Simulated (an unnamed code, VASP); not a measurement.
AlGa3N4: VASP beside the unnamed code

File INCAR:

```
  ALGO = Normal
  EDIFF = 1E-7
  ENCUT = 520
  GGA = PS
  ISIF = 2
  ISMEAR = 0
  LASPH = T
  LCHARG = F
  LREAL = F
  LWAVE = F
  NBANDS = 41
  NELM = 100
  PREC = Accurate
  SIGMA = 0.05
```

File KPOINTS:

```
k-points
0
Gamma
  6 6 6
```

File POSCAR:

```
AlGa3N4
1.0
    4.4676279261      0.0000000000      0.0000000000
    0.0000000000      4.4676279261      0.0000000000
    0.0000000000      0.0000000000      4.4676279261
Al Ga N
1 3 4
Direct
    0.0000000000      0.0000000000      0.0000000000
    0.5000000000      0.5000000000      0.0000000000
    0.5000000000      0.0000000000      0.5000000000
    0.0000000000      0.5000000000      0.5000000000
    0.7550309220      0.7965776965      0.2034223035
    0.7550309220      0.2449690780      0.7550309220
    0.2449690780      0.7550309220      0.7550309220
    0.2449690780      0.2449690780      0.2449690780
```

Input for the unnamed code:

```yaml
crystal:
  lattice:
    - [4.4676279261, 0.0, 0.0]
    - [0.0, 4.4676279261, 0.0]
    - [0.0, 0.0, 4.4676279261]
  atoms:
    - { symbol: Al, position: [0.0, 0.0, 0.0] }
    - { symbol: Ga, position: [0.5, 0.5, 0.0] }
    - { symbol: Ga, position: [0.5, 0.0, 0.5] }
    - { symbol: Ga, position: [0.0, 0.5, 0.5] }
    - { symbol: "N", position: [0.755030922, 0.7965776965, 0.2034223035] }
    - { symbol: "N", position: [0.755030922, 0.244969078, 0.755030922] }
    - { symbol: "N", position: [0.244969078, 0.755030922, 0.755030922] }
    - { symbol: "N", position: [0.244969078, 0.244969078, 0.244969078] }
basis:
  ecutwfc: 420
kpoints:
  mp_grid: { grid: [6, 6, 6] }
hamiltonian:
  xc: pbesol
scf:
  occupations: { method: gaussian, width: 0.05 }
output:
  forces: true
  stress: true
  eigenvalues: true
```

Alike in both runs: task single point; functional PBEsol; k mesh 6 × 6 × 6; occupations gaussian, width 0.05 eV; no spin polarisation.

```csv
,VASP,unnamed code
version,VASP 6.6.1,unnamed code
potentials or method,"VASP PAW PBE potentials, release 64 (Al, Ga_d, N)","scalar-relativistic, plane waves, PAW"
plane-wave cutoff (eV),520,420
valence electrons in the cell,62,62
```

The unnamed code gave:

| Item | Value |
| --- | --- |
| gap on the k mesh at the Fermi level (eV) | 2.16 |
| least direct gap on the mesh (eV) | 2.16 |
| pressure (GPa) | 2.2 |
| traceless stress, the component that is largest in VASP (GPa) | -3.74 |
| rms of the force components (eV/Å) | 1.413 |

**Question.** Which values does VASP return?

**Answer.** gap on the k mesh at the Fermi level (eV): 2.17; least direct gap on the mesh (eV): 2.17; pressure (GPa): 2.2; traceless stress, the component that is largest in VASP (GPa): -3.80; rms of the force components (eV/Å): 1.430.

VASP's potentials were made for PBE, not for PBEsol. Atom by atom the forces differ by 0.019 eV/Å (rms over components).

How long it took:

- unnamed code: 22 s of wall time on 2 threads of an Intel Xeon at 2.5 GHz (Skylake/Cascade Lake), started by `dft run input.yaml --threads 2 --pin off --max-ram 5120MiB --backend cpu --events-out ev --progress --plain --runs-dir out`.

Each run was timed once on a shared host, so it is rough. A time includes anything else that the run computed. The unnamed code was a development build. These times show the scale of the cost.
